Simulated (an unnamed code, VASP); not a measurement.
Ga36H6C3N36O: VASP beside the unnamed code

```
CELL_PARAMETERS angstrom
9.56700 0.00000 0.00000
0.00000 10.37000 0.00000
0.00000 0.00000 21.94410
ATOMIC_POSITIONS crystal
Ga 0.16667 0.00000 0.11393
Ga 0.00000 0.25000 0.15588
Ga 0.00003 0.00597 0.24156
Ga 0.16652 0.25728 0.28103
Ga 0.16766 0.00336 0.37028
Ga 0.00022 0.27181 0.39684
Ga 0.16667 0.50000 0.11393
Ga 0.00000 0.75000 0.15588
Ga 0.99997 0.50665 0.24156
Ga 0.16797 0.75641 0.28207
Ga 0.16670 0.50536 0.37117
Ga 0.00018 0.77043 0.39591
Ga 0.50000 0.00000 0.11393
Ga 0.33333 0.25000 0.15588
Ga 0.33347 0.00608 0.24155
Ga 0.50021 0.25736 0.28108
Ga 0.49959 0.00355 0.37055
Ga 0.33337 0.27042 0.39613
Ga 0.50000 0.50000 0.11393
Ga 0.33333 0.75000 0.15588
Ga 0.33339 0.50639 0.24164
Ga 0.49873 0.75648 0.28224
Ga 0.49985 0.50556 0.37148
Ga 0.33324 0.76740 0.40491
Ga 0.83333 0.00000 0.11393
Ga 0.66667 0.25000 0.15588
Ga 0.66674 0.00594 0.24165
Ga 0.83336 0.25691 0.28113
Ga 0.83362 0.00403 0.37162
Ga 0.66656 0.27154 0.39687
Ga 0.83333 0.50000 0.11393
Ga 0.66667 0.75000 0.15588
Ga 0.66657 0.50663 0.24161
Ga 0.83308 0.75692 0.28086
Ga 0.83318 0.50432 0.37112
Ga 0.66573 0.77095 0.39674
N 0.16667 0.18850 0.11393
N 0.00000 0.43850 0.15588
N 0.99995 0.19314 0.24254
N 0.16647 0.44474 0.28219
N 0.16603 0.19146 0.36826
N 0.00000 0.44587 0.40889
N 0.16667 0.68850 0.11393
N 0.00000 0.93850 0.15588
N 0.00046 0.69365 0.24271
N 0.16669 0.94426 0.28200
N 0.16793 0.69288 0.36862
N 0.00093 0.94462 0.40927
N 0.50000 0.18850 0.11393
N 0.33333 0.43850 0.15588
N 0.33337 0.19331 0.24261
N 0.50014 0.44483 0.28231
N 0.50063 0.19161 0.36822
N 0.33311 0.44404 0.40788
N 0.50000 0.68850 0.11393
N 0.33333 0.93850 0.15588
N 0.33338 0.69322 0.24242
N 0.50007 0.94429 0.28205
N 0.49847 0.69310 0.36878
N 0.33368 0.94681 0.40827
N 0.83333 0.18850 0.11393
N 0.66667 0.43850 0.15588
N 0.66677 0.19314 0.24256
N 0.83332 0.44449 0.28224
N 0.83352 0.19184 0.36869
N 0.66664 0.44557 0.40888
N 0.83333 0.68850 0.11393
N 0.66667 0.93850 0.15588
N 0.66597 0.69363 0.24267
N 0.83353 0.94462 0.28255
N 0.83277 0.69191 0.36824
N 0.66648 0.94524 0.40893
O 0.33954 0.70259 0.49347
C 0.30464 0.76325 0.54024
C 0.22899 0.88774 0.53740
C 0.34408 0.70757 0.60068
H 0.22014 0.93440 0.58196
H 0.12377 0.87454 0.51777
H 0.28224 0.94857 0.50258
H 0.39709 0.61487 0.59524
H 0.41216 0.77621 0.62483
H 0.25006 0.69665 0.62905
```

Alike in both runs: task single point; functional PBE; dispersion D4; k mesh 1 × 1 × 1; occupations gaussian, width 0.03 eV; no spin polarisation.

|  | VASP | unnamed code |
| --- | --- | --- |
| version | VASP 6.6.1 | unnamed code |
| potentials or method | VASP PAW PBE potentials, release 64 (Ga_d, N, O, C, H) | scalar-relativistic, plane waves, PAW |
| plane-wave cutoff (eV) | 520 | 420 |
| valence electrons in the cell | 672 | 672 |

|  | VASP | unnamed code | unnamed code less VASP |
| --- | --- | --- | --- |
| rms of the force components (eV/Å) | 0.490 | 0.490 | 0.0000 |

Noted on VASP's run: the standard files for N, O and F lose accuracy on very short bonds.

How long it took:

- unnamed code: 13 s of wall time on 8 threads of an Intel Xeon Platinum 8259CL (Skylake/Cascade Lake), started by `dft run input.yaml --threads 8 --pin off --max-ram 15360MiB --backend cpu --events-out ev --progress --plain --runs-dir out`.

Each time is that of a single run on a host shared with other jobs, which can slow it. A time includes anything else that the run computed. The unnamed code was a development build.
